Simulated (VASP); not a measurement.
# Pr2F (P6/mmm) in VASP: a series of runs

Runs on Pr2F. Level: PBE. Tasks: single point.

Program: VASP 6.6.1. These are calculated values, not measurements. Logs are shortened: lines on timing, memory, paths and dates and some standing lists are left out, and cuts for length are marked.

### Step 1. The cell of the first run

The structure is hexagonal, space group P6/mmm (No. 191). Conventional cell: a = 3.356 Å, b = 3.356 Å, c = 6.952 Å, α = 90.00°, β = 90.00°, γ = 120.00°. Within 2.4 Å of Pr (site symmetry 6mm) lie 1 F at 1.78 Å. F (site symmetry 6/mmm) has 2 Pr at 1.78 Å within 2.4 Å.

The cell was built from a structure type or drawn by symmetry, and may not be a known phase.

### Step 2. Single point, PBE

The input, INCAR:

```
  ALGO = Normal
  EDIFF = 1E-6
  ENCUT = 520
  GGA = PE
  ISIF = 2
  ISMEAR = 0
  LASPH = T
  LCHARG = T
  LELF = T
  LREAL = F
  LVHAR = T
  LWAVE = F
  NBANDS = 24
  NELM = 60
  PREC = Accurate
  SIGMA = 0.1
```

The input, KPOINTS:

```
k-points
0
Gamma
  6 6 4
```

The input, POSCAR:

```
Pr2F
1.0
    3.3555371300      0.0000000000      0.0000000000
   -1.6777685600      2.9059803900      0.0000000000
    0.0000000000      0.0000000000      6.9516222300
Pr F
2 1
Direct
    0.0000000000      0.0000000000      0.7565577200
    0.0000000000      0.0000000000      0.2434422800
    0.0000000000      0.0000000000      0.5000000000
```

Potentials or basis: VASP PAW PBE potentials, release 64 (Pr, F).

Started as:

```console
cat potpaw_PBE.64/Pr/POTCAR potpaw_PBE.64/F/POTCAR > POTCAR
mpirun -np 1 vasp_std > vasp.out
```

OUTCAR:

```text
EDIFF = 1E-6
   ENCUT = 520
   GGA = PE
   ISIF = 2
   ISMEAR = 0
   LASPH = T
   LREAL = F
   NELM = 60
   PREC = Accurate

 ion  position               nearest neighbor table
   1  0.000  0.000  0.757-   3 1.78   2 3.38
   2  0.000  0.000  0.243-   3 1.78   1 3.38
   3  0.000  0.000  0.500-   1 1.78   2 1.78

  LATTYP: Found a hexagonal cell.
 ALAT       =     3.3555371300
 C/A-ratio  =     2.0716868748

  Lattice vectors:

 A1 = (   3.3555371300,   0.0000000000,   0.0000000000)
 A2 = (  -1.6777685600,   2.9059803900,   0.0000000000)
 A3 = (   0.0000000000,   0.0000000000,   6.9516222300)

Analysis of symmetry for initial positions (statically):
=====================================================================
 Subroutine PRICEL returns:
 Original cell was already a primitive cell.

 Routine SETGRP: Setting up the symmetry group for a
 hexagonal supercell.

 Subroutine GETGRP returns: Found 24 space group operations
 (whereof 24 operations were pure point group operations)
 out of a pool of 24 trial point group operations.

The static configuration has the point symmetry D_6h.

Analysis of symmetry for dynamics (positions and initial velocities):
=====================================================================
 Subroutine PRICEL returns:
 Original cell was already a primitive cell.

 Routine SETGRP: Setting up the symmetry group for a
 hexagonal supercell.

 Subroutine GETGRP returns: Found 24 space group operations
 (whereof 24 operations were pure point group operations)
 out of a pool of 24 trial point group operations.

The dynamic configuration has the point symmetry D_6h.

 Subroutine INISYM returns: Found 24 space group operations
 (whereof 24 operations are pure point group operations),
 and found     1 'primitive' translations

----------------------------------------------------------------------------------------

                                     Primitive cell

  volume of cell :      67.7861

  direct lattice vectors                    reciprocal lattice vectors
     3.355537130  0.000000000  0.000000000     0.298014881  0.172058972  0.000000000
    -1.677768560  2.905980390  0.000000000     0.000000000  0.344117945  0.000000000
     0.000000000  0.000000000  6.951622230     0.000000000  0.000000000  0.143851315

  length of vectors
     3.355537130  3.355537121  6.951622230     0.344117944  0.344117945  0.143851315

  position of ions in fractional coordinates (direct lattice)
     0.000000000  0.000000000  0.756557720
     0.000000000  0.000000000  0.243442280
     0.000000000  0.000000000  0.500000000

  ion indices of the primitive-cell ions
   primitive index   ion index
                 1           1
                 2           2
                 3           3

----------------------------------------------------------------------------------------

 KPOINTS: k-points

Automatic generation of k-mesh.
 Grid dimensions read from file:
 generate k-points for:    6    6    4

 Generating k-lattice:

  Cartesian coordinates                     Fractional coordinates (reciprocal lattice)
     0.049669147  0.028676495  0.000000000     0.166666667  0.000000000  0.000000000
     0.000000000  0.057352991  0.000000000     0.000000000  0.166666667  0.000000000
     0.000000000  0.000000000  0.035962829     0.000000000  0.000000000  0.250000000

  Length of vectors
     0.057352991  0.057352991  0.035962829

  Shift w.r.t. Gamma in fractional coordinates (k-lattice)
     0.000000000  0.000000000  0.000000000

 Subroutine IBZKPT returns following result:
 ===========================================

 Found     21 irreducible k-points:

 Following reciprocal coordinates:
            Coordinates               Weight
  0.000000  0.000000  0.000000      1.000000
  0.166667  0.000000  0.000000      6.000000
  0.333333  0.000000  0.000000      6.000000
  0.500000  0.000000  0.000000      3.000000
  0.166667  0.166667  0.000000      6.000000
  0.333333  0.166667  0.000000     12.000000
[... 13 lines left out ...]
  0.333333  0.166667  0.500000     12.000000
  0.333333  0.333333  0.500000      2.000000
   k-points           NKPTS =     21   k-points in BZ     NKDIM =     21   number of bands    NBANDS=     24
   number of dos      NEDOS =    301   number of ions     NIONS =      3
   total plane-waves  NPLWV =  42336
   dimension x,y,z NGX =    28 NGY =   28 NGZ =   54
   dimension x,y,z NGXF=    56 NGYF=   56 NGZF=  108
   ions per type =               2   1
   NGX,Y,Z   is equivalent  to a cutoff of  13.87, 13.87, 12.91 a.u.
   NGXF,Y,Z  is equivalent  to a cutoff of  27.74, 27.74, 25.83 a.u.
 SYSTEM =  unknown system
   PREC   = accura    normal or accurate (medium, high low for compatibility)
   ISTART =      0    job   : 0-new  1-cont  2-samecut
   ICHARG =      2    charge: 1-file 2-atom 10-const
   ISPIN  =      1    spin polarized calculation?
   LNONCOLLINEAR =      F non collinear calculations
[... 51 lines left out ...]
 fundamental gap:      0.0058001715
 Fermi energy:         7.1546263043

 k-point     1 :       0.0000    0.0000    0.0000
  band No.  band energies     occupation
      1     -29.8746      2.00000
      2     -29.0722      2.00000
      3     -23.2751      2.00000
      4     -13.6315      2.00000
      5     -10.1072      2.00000
      6     -10.1072      2.00000
[... 16 lines left out ...]
     23       7.4975      0.00000
     24       7.6918      0.00000

 k-point     2 :       0.1667    0.0000    0.0000
  band No.  band energies     occupation
      1     -29.8174      2.00000
      2     -29.0080      2.00000
      3     -23.2438      2.00000
      4     -13.5892      2.00000
      5     -10.6349      2.00000
      6     -10.2563      2.00000
[... 16 lines left out ...]
     23       7.4622      0.00001
     24       7.6230      0.00000

 k-point     3 :       0.3333    0.0000    0.0000
  band No.  band energies     occupation
      1     -29.7004      2.00000
      2     -28.8758      2.00000
      3     -23.1789      2.00000
      4     -13.5013      2.00000
      5     -11.5698      2.00000
      6     -11.1771      2.00000
[... 16 lines left out ...]
     23       7.5065      0.00000
     24       7.5574      0.00000

 k-point     4 :       0.5000    0.0000    0.0000
  band No.  band energies     occupation
      1     -29.6404      2.00000
      2     -28.8078      2.00000
      3     -23.1451      2.00000
      4     -13.4546      2.00000
      5     -11.9938      2.00000
      6     -11.5976      2.00000
[... 16 lines left out ...]
     23       7.5791      0.00000
     24       7.5850      0.00000

 k-point     5 :       0.1667    0.1667    0.0000
  band No.  band energies     occupation
      1     -29.7300      2.00000
      2     -28.9094      2.00000
      3     -23.1954      2.00000
      4     -13.5239      2.00000
      5     -11.2560      2.00000
      6     -10.8674      2.00000
[... 16 lines left out ...]
     23       7.4664      0.00001
     24       7.5347      0.00000

 k-point     6 :       0.3333    0.1667    0.0000
  band No.  band energies     occupation
      1     -29.6407      2.00000
      2     -28.8081      2.00000
      3     -23.1453      2.00000
      4     -13.4553      2.00000
      5     -11.7738      2.00000
      6     -11.3807      2.00000
[... 16 lines left out ...]
     23       7.5454      0.00000
     24       7.5672      0.00000
[... 298 lines left out ...]
 k-point    18 :       0.5000    0.0000    0.5000
  band No.  band energies     occupation
      1     -29.6055      2.00000
      2     -28.8600      2.00000
      3     -23.0889      2.00000
      4     -13.7847      2.00000
      5     -11.9078      2.00000
      6     -11.6956      2.00000
[... 16 lines left out ...]
     23       7.5310      0.00000
     24       7.5807      0.00000

 k-point    19 :       0.1667    0.1667    0.5000
  band No.  band energies     occupation
      1     -29.6939      2.00000
      2     -28.9631      2.00000
      3     -23.1376      2.00000
      4     -13.8708      2.00000
      5     -11.1839      2.00000
      6     -10.9491      2.00000
[... 16 lines left out ...]
     23       7.4861      0.00000
     24       7.4889      0.00000

 k-point    20 :       0.3333    0.1667    0.5000
  band No.  band energies     occupation
      1     -29.6058      2.00000
      2     -28.8603      2.00000
      3     -23.0891      2.00000
      4     -13.7856      2.00000
      5     -11.6920      2.00000
      6     -11.4738      2.00000
[... 16 lines left out ...]
     23       7.5132      0.00000
     24       7.5701      0.00000

 k-point    21 :       0.3333    0.3333    0.5000
  band No.  band energies     occupation
      1     -29.5762      2.00000
      2     -28.8256      2.00000
      3     -23.0726      2.00000
      4     -13.7567      2.00000
      5     -11.3870      2.00000
      6     -11.3870      2.00000
[... 16 lines left out ...]
     23       7.5913      0.00000
     24       7.6432      0.00000

------------------------ aborting loop because EDIFF is reached ----------------------------------------

  FORCE on cell =-STRESS in cart. coord.  units (eV):
  Direction    XX          YY          ZZ          XY          YZ          ZX
  --------------------------------------------------------------------------------------
  -------------------------------------------------------------------------------------
  Total        0.1056077      0.1056077     41.8867260      0.0000000      0.0000000      0.0000000
  in kB        2.4961191      2.4961191    990.0248752      0.0000000      0.0000000      0.0000000
  external PRESSURE =     331.6723711 kB  Pullay stress =       0.0000000 kB

 VOLUME and BASIS-vectors are now :
 -----------------------------------------------------------------------------
  energy-cutoff  :      520.00
  volume of cell :       67.79
      direct lattice vectors                 reciprocal lattice vectors
     3.355537130  0.000000000  0.000000000     0.298014881  0.172058972  0.000000000
    -1.677768560  2.905980390  0.000000000     0.000000000  0.344117945  0.000000000
     0.000000000  0.000000000  6.951622230     0.000000000  0.000000000  0.143851315

 POSITION                                       TOTAL-FORCE (eV/Angst)
 -----------------------------------------------------------------------------------
      0.00000      0.00000      5.25930        -0.000000     -0.000000     12.863739
      0.00000      0.00000      1.69232         0.000000      0.000000    -12.863739
      0.00000      0.00000      3.47581         0.000000      0.000000      0.000000
 -----------------------------------------------------------------------------------
    total drift:                               -0.000000     -0.000000      0.000000

  FREE ENERGIE OF THE ION-ELECTRON SYSTEM (eV)
  ---------------------------------------------------
  free  energy   TOTEN  =       -11.7201999218 eV

  energy  without entropy=      -11.6134267880  energy(sigma->0) =      -11.66681335
```

Run time: 2.8 min. Hardware: 1 thread of Oxide Virtual Turin-like, shared host; peak memory 0.17 GiB.

Results:

| Item | Value |
| --- | --- |
| Free energy | -11.7202 eV |
| Pressure | 33.2 GPa |
| Largest force | 12.864 eV/Å |
| Band gap on the k mesh | zero (an odd number of electrons rules out a gap without spin polarisation) |

Forces on the atoms (eV/Å):
```
Pr    0.000   0.000  12.864
Pr    0.000   0.000 -12.864
F     0.000   0.000   0.000
```

Levels at points of the mesh, in eV from the Fermi level:
```tsv
k point	band 13	band 14	band 15	band 16	band 17	band 18	band 19	band 20	band 21	band 22
(0.00, 0.00, 0.00)	-3.27	-0.91	-0.44	-0.26	-0.20	0.13	0.13	0.26	0.26	0.34
(0.50, 0.00, 0.00)	-1.94	-0.94	-0.84	-0.18	0.00	0.16	0.19	0.22	0.27	0.37
(0.00, 0.00, 0.50)	-2.82	-2.24	-0.23	-0.23	0.03	0.12	0.17	0.17	0.21	0.21
(0.50, 0.00, 0.50)	-1.63	-1.39	-1.12	-0.02	0.06	0.11	0.11	0.24	0.25	0.36
```

Caveat: the k points lie up to 0.36 Å⁻¹ apart, too coarse for converged energies and pressures of a metal; spin-orbit coupling is left out, which moves the levels of the heavy elements; an odd number of electrons without spin polarisation forces a metal; a magnetic or distorted state may lie lower; the run has no spin polarisation; semilocal functionals describe open f shells poorly, which spoils levels, moments and volumes. Spin polarisation is off, so any magnetic state and its effect on volume and gap are missing.

### Step 3. Single point, PBE

This run uses another cell than the first one, of 30.83 Å³/atom.

The input, INCAR:

```
SYSTEM = Pr2F
PREC     = Accurate       ! precision mode
ENCUT    = 520            ! plane-wave cutoff, eV
EDIFF    = 1E-7           ! SCF threshold, eV
ISMEAR   = 0              ! smearing method
SIGMA    = 0.1            ! smearing width, eV
LREAL    = .FALSE.        ! projectors in reciprocal space
LASPH    = .TRUE.         ! aspherical terms in the spheres
NELM     = 60             ! most SCF steps
ALGO     = Normal         ! electronic algorithm
ISIF     = 2              ! what is computed and relaxed
LWAVE    = .FALSE.        ! write WAVECAR
LCHARG   = .TRUE.         ! write CHGCAR
GGA      = PE             ! functional
LELF     = .TRUE.         ! ELF
LVHAR    = .TRUE.       
NBANDS   = 24             ! bands
```

The input, KPOINTS:

```
regular mesh
0
G
  6 6 4
  0 0 0
```

The input, POSCAR:

```
Pr2F
1.0
    3.6351673634     -0.0000000031      0.0000000000
   -1.8175836790      3.1481472853      0.0000000000
    0.0000000000      0.0000000000      8.0813030556
Pr F
2 1
Direct
    0.0000000000      0.0000000000      0.7829958248
    0.0000000000      0.0000000000      0.2170041752
    0.0000000000      0.0000000000      0.5000000000
```

Potentials or basis: VASP PAW PBE potentials, release 64 (Pr, F).

Started as:

```console
cat potpaw_PBE.64/Pr/POTCAR potpaw_PBE.64/F/POTCAR > POTCAR
mpirun -np 1 vasp_std > vasp.out
```

Wall time 4.9 min (1 thread of Oxide Virtual Turin-like, shared host); peak memory 0.2 GiB.

The run converged. Its results:

```yaml
Free_energy: -15.5374 eV
Pressure: -5.2 GPa
Largest_force: 0.235 eV/Å
Band_gap_on_the_k_mesh: zero (an odd number of electrons rules out a gap without spin polarisation)
```

Forces in eV/Å, atoms in the order of the input:
```
Pr   0.000  0.000  0.235
Pr   0.000  0.000 -0.235
F    0.000  0.000  0.000
```

Stress tensor (GPa, compression positive):
```
-4.91  0.00  0.00
 0.00 -4.91  0.00
 0.00  0.00 -5.85
```

Levels at points of the mesh, in eV from the Fermi level:
```
           k point  band 14  band 15  band 16  band 17  band 18  band 19
(0.00, 0.00, 0.00)    -1.53    -0.16    -0.14    -0.11     0.11     0.11
(0.50, 0.00, 0.00)    -0.63    -0.60    -0.06     0.09     0.12     0.13
(0.00, 0.00, 0.50)    -1.86    -0.13    -0.11    -0.07     0.10     0.11
(0.50, 0.00, 0.50)    -0.76    -0.74    -0.02     0.08     0.10     0.12
```

Caveat: the cell stands under tension; spin-orbit coupling is left out, which moves the levels of the heavy elements; an odd number of electrons without spin polarisation forces a metal; a magnetic or distorted state may lie lower; the run has no spin polarisation; semilocal functionals describe open f shells poorly, which spoils levels, moments and volumes.

### Step 4. Single point, PBE

This run uses another cell than the first one, of 29.99 Å³/atom.

The input, INCAR:

```
PREC = Accurate
ENCUT = 520
EDIFF = 1E-6
ISMEAR = 0
SIGMA = 0.1
LREAL = F
LASPH = T
NELM = 80
ALGO = Normal
ISIF = 2
LWAVE = F
LCHARG = F
GGA = PE
NBANDS = 24
```

The input, KPOINTS:

```
Automatic mesh
0
Gamma
  12 12 6
```

The input, POSCAR:

```
Pr2F
1.0
    3.6038821311      0.0000000000      0.0000000000
   -1.8019410655      3.1210534778      0.0000000000
    0.0000000000      0.0000000000      7.9984819942
Pr F
2 1
Direct
    0.0000000000      0.0000000000      0.7865264974
    0.0000000000      0.0000000000      0.2134735026
    0.0000000000      0.0000000000      0.5000000000
```

Started as:

```console
cat potpaw_PBE.64/Pr/POTCAR potpaw_PBE.64/F/POTCAR > POTCAR
mpirun -np 1 vasp_std > vasp.out
```

Run time: 15 min. Hardware: 1 thread of Oxide Virtual Turin-like, shared host; peak memory 0.28 GiB.

It converged, with:

* Free energy: -15.6239 eV
* Pressure: -5.3 GPa
* Largest force: 0.265 eV/Å
* Band gap on the k mesh: zero (an odd number of electrons rules out a gap without spin polarisation)

Forces on the atoms (eV/Å):
```
Pr   0.000  0.000  0.265
Pr   0.000  0.000 -0.265
F    0.000  0.000  0.000
```

Stress tensor (GPa, compression positive):
```
-4.79  0.00  0.00
 0.00 -4.79  0.00
 0.00  0.00 -6.27
```

Levels at points of the mesh, in eV from the Fermi level:
```csv
k point,band 12,band 13,band 14,band 15,band 16,band 17,band 18,band 19,band 20,band 21
"(0.00, 0.00, 0.00)",-5.90,-2.70,-1.51,-0.19,-0.15,-0.12,0.11,0.11,0.17,0.17
"(0.50, 0.00, 0.00)",-6.03,-1.26,-0.71,-0.63,-0.07,0.10,0.13,0.13,0.15,0.19
"(0.00, 0.00, 0.50)",-5.90,-2.49,-1.84,-0.15,-0.12,-0.09,0.11,0.11,0.12,0.16
"(0.50, 0.00, 0.50)",-6.02,-1.17,-0.86,-0.77,-0.03,0.08,0.12,0.12,0.14,0.16
```

Caveat: the cell stands under tension; spin-orbit coupling is left out, which moves the levels of the heavy elements; an odd number of electrons without spin polarisation forces a metal; a magnetic or distorted state may lie lower; the run has no spin polarisation; semilocal functionals describe open f shells poorly, which spoils levels, moments and volumes.

### Step 5. Summary

```csv
cell,k mesh,gap on the mesh (eV),pressure (GPa),largest force (eV/Å)
"a = 3.356, b = 3.356, c = 6.952 Å, angles 90.0, 90.0, 120.0°, 3 atoms, atomic positions A",6 × 6 × 4,none,33.2,12.86
"a = 3.635, b = 3.635, c = 8.081 Å, angles 90.0, 90.0, 120.0°, 3 atoms, atomic positions B",6 × 6 × 4,none,-5.2,0.23
"a = 3.604, b = 3.604, c = 7.998 Å, angles 90.0, 90.0, 120.0°, 3 atoms, atomic positions B",12 × 12 × 6,none,-5.3,0.26
```

Alike in all rows: task single point; level PBE; potentials or basis VASP PAW PBE potentials, release 64 (Pr, F); no spin polarisation; cutoff (eV) 520; smearing gaussian 0.1 eV.

Caveats: some runs use coarse meshes; spin-orbit coupling is left out, which moves the levels of the heavy elements; an odd number of electrons without spin polarisation forces a metal; a magnetic or distorted state may lie lower; the run has no spin polarisation; semilocal functionals describe open f shells poorly, which spoils levels, moments and volumes; the cell stands under tension (at least some runs).

Total energies depend on the potentials used, so only differences within one code and one set of settings carry meaning.
